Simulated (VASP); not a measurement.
Set up this calculation in VASP 6.6.1, as the native input.

```
Task                   : single point
Functional             : r2SCAN
Potentials or basis    : VASP PAW PBE potentials, release 64 (Gd, O)
Cutoff                 : 800 eV
k mesh                 : 12 × 12 × 6
Occupations            : gaussian, width 0.05 eV
Spin                   : collinear spin, antiferromagnetic start
Starting moments       : [7.0, -7.0, 0.0, 0.0] μB
Dipole correction      : no
Further INCAR settings : ALGO = Normal; EDIFF = 1e-06; NBANDS = 36
```

Crystal: GdO.

```
Gd O
1.0
     0.00000    2.67982    2.67982
     5.35964    2.67982    2.67982
     5.35964    5.35964    0.00000
Gd O
2 2
Direct
  0.00000 0.00000 0.00000
  0.00000 0.00000 0.50000
  0.25000 0.25000 0.00000
  0.25000 0.25000 0.50000
```

One way to write it, as run:

POSCAR

```
GdO
1.0
    0.0000000000      2.6798210696      2.6798210696
    5.3596421392      2.6798210696      2.6798210696
    5.3596421392      5.3596421392      0.0000000000
Gd O
2 2
Direct
    0.0000000000      0.0000000000      0.0000000000
    0.0000000000      0.0000000000      0.5000000000
    0.2500000000      0.2500000000      0.0000000000
    0.2500000000      0.2500000000      0.5000000000
```

INCAR.step1

```
SYSTEM = GdO
PREC = Accurate
ENCUT = 800
ISMEAR = 0
SIGMA = 0.05
LREAL = .False.
LASPH = .True.
NELM = 200
ISPIN = 2
MAGMOM = 7 -7 0 0
LMAXMIX = 6
NBANDS = 36
GGA = PE
ALGO = Normal
EDIFF = 1E-5
LWAVE = .True.
LCHARG = .False.
GGA_COMPAT = .False.
KPAR = 4
```

INCAR.step2

```
SYSTEM = GdO
PREC = Accurate
ENCUT = 800
EDIFF = 1E-6
ISMEAR = 0
SIGMA = 0.05
LREAL = .False.
LASPH = .True.
NELM = 200
ALGO = Normal
ISIF = 2
LWAVE = .False.
LCHARG = .False.
ISPIN = 2
MAGMOM = 7 -7 0 0
LORBIT = 11
LMAXMIX = 6
METAGGA = R2SCAN
LMIXTAU = .True.
NBANDS = 36
ISTART = 1
GGA_COMPAT = .False.
KPAR = 4
```

KPOINTS

```
regular mesh
0
Gamma
  12 12 6
  0 0 0
```

Potentials or basis: VASP PAW PBE potentials, release 64 (Gd, O).

Run with:

```console
$ cat potpaw_PBE.64/Gd/POTCAR potpaw_PBE.64/O/POTCAR > POTCAR
$ cp INCAR.step1 INCAR
$ mpirun -np 4 vasp_std > vasp.out
$ cp INCAR.step2 INCAR
$ mpirun -np 4 vasp_std > vasp.out
```

Results of the run:

| Item | Value |
| --- | --- |
| Pressure | -0.6 GPa |
| Band gap on the k mesh | zero (filled and empty bands overlap) |
| Net moment | 0.00 μB per cell |
| Site moments | Gd +6.74, -6.74; O +0.00 μB |
| Valence electrons inside the program's atomic spheres | Gd 15.22; O 5.03 |

Caveat: the PAW data sets were made with another functional, which shifts forces and pressure a little; spin-orbit coupling is left out, which moves the levels of the heavy elements; semilocal functionals describe open f shells poorly, which spoils levels, moments and volumes.

Wall time 62 min on 4 MPI ranks on Intel(R) Xeon(R) Platinum 8259CL CPU @ 2.50GHz (Skylake/Cascade Lake), with other jobs on the host, peak memory 1.2 GiB a rank.
